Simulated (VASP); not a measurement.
# BiPt (P1) in VASP: further runs, part 2 of 2

VASP 6.6.1.

**5. Single point, LDA**

This run uses another cell than the first one, of 22.13 Å³/atom, 1.005 times its volume.

INCAR

```
ALGO = Normal
EDIFF = 1E-7
ENCUT = 520
GGA = CA
ISIF = 2
ISMEAR = -1
LASPH = T
LCHARG = F
LREAL = F
LWAVE = F
NBANDS = 33
NELM = 80
PREC = Accurate
SIGMA = 0.1
```

KPOINTS

```
k-points
0
Gamma
  4 4 3
```

POSCAR

```
BiPt
1.0
    4.3150000000      0.0000000000      0.0000000000
   -2.1575000000      3.7369000000      0.0000000000
    0.0000000000      0.0000000000      5.4900000000
Bi Pt
2 2
Direct
    0.3522300000      0.6858200000      0.2511100000
    0.6458509963      0.2986119926      0.7397300000
    0.9974700000      0.9813400000      0.0229800000
    0.9761000000      0.9901900000      0.4734900000
```

Potentials or basis: VASP PAW LDA potentials, release 64 (Bi_d, Pt).

Launch:

```
> cat potpaw_LDA.64/Bi_d/POTCAR potpaw_LDA.64/Pt/POTCAR > POTCAR
> mpirun -np 1 vasp_std > vasp.out
```

OUTCAR:

```text
EDIFF = 1E-7
   ENCUT = 520
   GGA = CA
   ISIF = 2
   ISMEAR = -1
   LASPH = T
   LREAL = F
   NELM = 80
   PREC = Accurate

 ion  position               nearest neighbor table
   1  0.352  0.686  0.251-   4 2.63   3 2.72   3 2.74   4 2.83   4 2.87   3 2.92   2 3.53   2 3.62
                             2 3.70   2 3.77   2 3.79   2 3.86
   2  0.646  0.299  0.740-   4 2.80   3 2.88   4 2.90   3 2.94   4 2.97   3 2.99   1 3.53   1 3.62
                             1 3.70   1 3.77   1 3.79   1 3.86
   3  0.997  0.981  0.023-   4 2.48   1 2.72   1 2.74   2 2.88   1 2.92   2 2.94   2 2.99   4 3.02

   4  0.976  0.990  0.473-   3 2.48   1 2.63   2 2.80   1 2.83   1 2.87   2 2.90   2 2.97   3 3.02

  LATTYP: Found a hexagonal cell.
 ALAT       =     4.3150000000
 C/A-ratio  =     1.2723059096

  Lattice vectors:

 A1 = (   4.3150000000,   0.0000000000,   0.0000000000)
 A2 = (  -2.1575000000,   3.7369000000,   0.0000000000)
 A3 = (   0.0000000000,   0.0000000000,   5.4900000000)

Analysis of symmetry for initial positions (statically):
=====================================================================
 Subroutine PRICEL returns:
 Original cell was already a primitive cell.

 Routine SETGRP: Setting up the symmetry group for a
 hexagonal supercell.

 Subroutine GETGRP returns: Found  1 space group operations
 (whereof  1 operations were pure point group operations)
 out of a pool of 24 trial point group operations.

The static configuration has the point symmetry C_1 .

Analysis of symmetry for dynamics (positions and initial velocities):
=====================================================================
 Subroutine PRICEL returns:
 Original cell was already a primitive cell.

 Routine SETGRP: Setting up the symmetry group for a
 hexagonal supercell.

[... 117 lines left out ...]
   TEBEG  =    0.0;   TEEND  =   0.0 temperature during run
   PSTRESS=    0.0 pullay stress
   NELECT =      50.0000    total number of electrons
   NUPDOWN=      -1.0000    fix difference up-down
   EMIN   =  10.00;   EMAX   =-10.00  energy-range for DOS
   EFERMI =   0.00;   METHOD = LEGACY
   ISMEAR =    -1;   SIGMA  =   0.10  broadening in eV -4-tet -1-fermi 0-gaus
   EFERMI_NEDOS =   21; number of points for ismear=-14 and -15
   IALGO  =     38    algorithm
   IMIX   =      4    mixing-type and parameters
     AMIX     =   0.40;   BMIX     =  1.00
     AMIX_MAG =   1.60;   BMIX_MAG =  1.00
  volume/ion in A,a.u.               =      22.13       149.35
  Fermi-wavevector in a.u.,A,eV,Ry     =   1.353246  2.557263 24.915991  1.831274
  Thomas-Fermi vector in A             =   2.480517
   LORBIT       =      0    0 simple, 1 ext, 2 COOP (PROOUT), +10 PAW based schemes
   GGA     = CA    functional components
   LHFCALC =     F    Hartree Fock is set to
   AEXX    =    0.0000 exact exchange contribution
   IVDW    =     0    specifies the selected vdW correction
   LEPSILON=     F    determine dielectric tensor
   LRPA    =     F    only Hartree local field effects (RPA)
 non-spin polarized calculation
  energy-cutoff  :      520.00
  volume of cell :       88.52
 maximum number of plane-waves:      2410
   NGX = 17   NGY = 17   NGZ = 21

 number of electron      49.9999997 magnetization

 Free energy of the ion-electron system (eV)
  ---------------------------------------------------
  ext. energy  EPLUGINS =         0.00000000
  ---------------------------------------------------
  free energy    TOTEN  =       -24.68560454 eV

  energy without entropy =      -24.62714671  energy(sigma->0) =      -24.65637563

 E-fermi :   9.3657     XC(G=0): -11.7074

 val. band max:        9.3484708766   @ k =   0.2500  -0.2500   0.3333
 cond. band min:       9.3906678169   @ k =  -0.2500   0.0000   0.3333
 fundamental gap:      0.0421969403
 Fermi energy:         9.3657111563

 k-point     1 :       0.0000    0.0000    0.0000
  band No.  band energies     occupation
      1     -13.6899      2.00000
      2     -13.6833      2.00000
      3     -13.6712      2.00000
      4     -13.6690      2.00000
      5     -13.6417      2.00000
      6     -13.5515      2.00000
[... 853 lines left out ...]
     32      16.5571      0.00000
     33      17.2646      0.00000

 [... further k-points ...]
[... 5 lines left out ...]
  --------------------------------------------------------------------------------------
  -------------------------------------------------------------------------------------
  Total        3.3555526      0.1319840      4.0020862      0.7388234      0.3601815     -0.0611701
  in kB       60.7309421      2.3887308     72.4323203     13.3716992      6.5187948     -1.1070964
  external PRESSURE =      45.1839977 kB  Pullay stress =       0.0000000 kB

 VOLUME and BASIS-vectors are now :
 -----------------------------------------------------------------------------
  energy-cutoff  :      520.00
  volume of cell :       88.52
      direct lattice vectors                 reciprocal lattice vectors
     4.315000000  0.000000000  0.000000000     0.231749710  0.133800744  0.000000000
    -2.157500000  3.736900000  0.000000000     0.000000000  0.267601488  0.000000000
     0.000000000  0.000000000  5.490000000     0.000000000  0.000000000  0.182149362

 POSITION                                       TOTAL-FORCE (eV/Angst)
 -----------------------------------------------------------------------------------
      0.04022      2.56284      1.37859        -0.832772     -1.166800     -0.304115
      2.14259      1.11588      4.06112        -0.055240      0.443345      0.321952
      2.18684      3.66717      0.12616         0.177720      0.358069     -3.648819
      2.07554      3.70024      2.59946         0.710291      0.365386      3.630982
 -----------------------------------------------------------------------------------
    total drift:                                0.000083     -0.000060      0.000325

  FREE ENERGIE OF THE ION-ELECTRON SYSTEM (eV)
  ---------------------------------------------------
  free  energy   TOTEN  =       -24.6856045419 eV

  energy  without entropy=      -24.6271467099  energy(sigma->0) =      -24.65637563
```

OSZICAR:

```text
N       E                     dE             d eps       ncg     rms          rms(c)
DAV:   1     0.540272922005E+03    0.54027E+03   -0.25045E+04  1740   0.183E+03
DAV:   2     0.309482718731E+02   -0.50932E+03   -0.48734E+03  1756   0.501E+02
DAV:   3    -0.230271363099E+02   -0.53975E+02   -0.51881E+02  1959   0.165E+02
DAV:   4    -0.251023744783E+02   -0.20752E+01   -0.20572E+01  2007   0.336E+01
DAV:   5    -0.251980824732E+02   -0.95708E-01   -0.95694E-01  2525   0.703E+00    0.124E+01
DAV:   6    -0.248059330169E+02    0.39215E+00   -0.83738E-01  1920   0.613E+00    0.658E+00
DAV:   7    -0.247033968669E+02    0.10254E+00   -0.15309E-01  2149   0.347E+00    0.238E+00
DAV:   8    -0.246865314027E+02    0.16865E-01   -0.59708E-02  2112   0.188E+00    0.411E-01
DAV:   9    -0.246857333070E+02    0.79810E-03   -0.49881E-03  2189   0.699E-01    0.136E-01
DAV:  10    -0.246856231890E+02    0.11012E-03   -0.66825E-04  2008   0.274E-01    0.550E-02
DAV:  11    -0.246856034193E+02    0.19770E-04   -0.10139E-04  2153   0.986E-02    0.191E-02
DAV:  12    -0.246856047556E+02   -0.13363E-05   -0.13984E-05  2051   0.311E-02    0.398E-03
DAV:  13    -0.246856045313E+02    0.22439E-06   -0.21254E-06  2374   0.169E-02    0.225E-03
DAV:  14    -0.246856045419E+02   -0.10659E-07   -0.22487E-07  1455   0.512E-03
   1 F= -.24685605E+02 E0= -.24656376E+02  d E =-.584578E-01
```

It took 24 s on 1 thread of Intel Xeon 6975P-C (Granite Rapids), shared host; peak memory 0.2 GiB.

What came out:

```yaml
Free_energy: -24.6856 eV
Pressure: 4.5 GPa
Largest_force: 3.718 eV/Å
Band_gap_on_the_k_mesh: zero (band 25 reaches 10.76 eV, above the bottom of band 26 at 7.81 eV)
```

Forces in eV/Å, atoms in the order of the input:
```
Bi  -0.833 -1.167 -0.304
Bi  -0.055  0.443  0.322
Pt   0.178  0.358 -3.649
Pt   0.710  0.365  3.631
```

Stress tensor (GPa, compression positive):
```
 6.07  1.34 -0.11
 1.34  0.24  0.65
-0.11  0.65  7.24
```

Caveat: the k points lie up to 0.42 Å⁻¹ apart; spin-orbit coupling is left out, which moves the levels of the heavy elements; forces of over 1 eV/Å act on the atoms, so gaps and moduli don't describe the material at rest.

**6. Single point, LDA**

This run uses another cell than the first one, of 22.13 Å³/atom, 1.005 times its volume.

INCAR

```
PREC = Accurate ; ENCUT = 520
EDIFF = 1E-6 ; ISMEAR = -1
SIGMA = 0.1 ; LREAL = F
LASPH = T ; NELM = 100
ALGO = Normal ; ISIF = 2
LWAVE = F ; LCHARG = F
GGA = CA ; NBANDS = 33
```

KPOINTS

```
regular mesh
0
Gamma
  4 4 3
```

POSCAR, as its differences from that of step 5:

```diff
@@ -9,3 +9,3 @@
     0.3522300000      0.6858200000      0.2511100000
-    0.6458509963      0.2986119926      0.7397300000
+    0.6491960149      0.3053020298      0.7397300000
     0.9974700000      0.9813400000      0.0229800000
```

Potentials or basis: VASP PAW LDA potentials, release 64 (Bi_d, Pt).

Launch:

```
> cat potpaw_LDA.64/Bi_d/POTCAR potpaw_LDA.64/Pt/POTCAR > POTCAR
> mpirun -np 1 vasp_std > vasp.out
```

Wall time 22 s (1 thread of Intel Xeon 6975P-C (Granite Rapids), shared host); peak memory 0.21 GiB.

It converged, with:

```
Free energy            : -24.6954 eV
Pressure               : 4.4 GPa
Largest force          : 3.735 eV/Å
Band gap on the k mesh : zero (band 25 reaches 10.77 eV, above the bottom of band 26 at 7.81 eV)
```

Forces in eV/Å, atoms in the order of the input:
```
Bi  -0.830 -1.145 -0.298
Bi  -0.051  0.337  0.310
Pt   0.183  0.393 -3.657
Pt   0.699  0.415  3.646
```

Stress tensor (GPa, compression positive):
```
 5.84  1.34 -0.06
 1.34  0.26  0.62
-0.06  0.62  7.18
```

Levels at points of the mesh, in eV from the Fermi level:
```
           k point  band 21  band 22  band 23  band 24  band 25  band 26  band 27  band 28  band 29  band 30
(0.00, 0.00, 0.00)    -1.80    -1.67    -0.08     0.57     0.95     1.78     2.33     2.91     3.26     3.68
(0.50, 0.00, 0.00)    -2.67    -2.62    -2.41    -1.70    -1.63    -1.57     2.24     3.90     4.26     4.54
(0.00, 0.50, 0.00)    -2.63    -2.57    -2.27    -1.75    -1.53    -1.44     1.96     3.97     4.26     4.68
(0.50, 0.50, 0.00)    -2.78    -2.58    -2.37    -1.71    -1.59    -1.51     2.14     3.80     4.23     4.76
```

Caveat: the k points lie up to 0.42 Å⁻¹ apart; spin-orbit coupling is left out, which moves the levels of the heavy elements; forces of over 1 eV/Å act on the atoms, so gaps and moduli don't describe the material at rest.
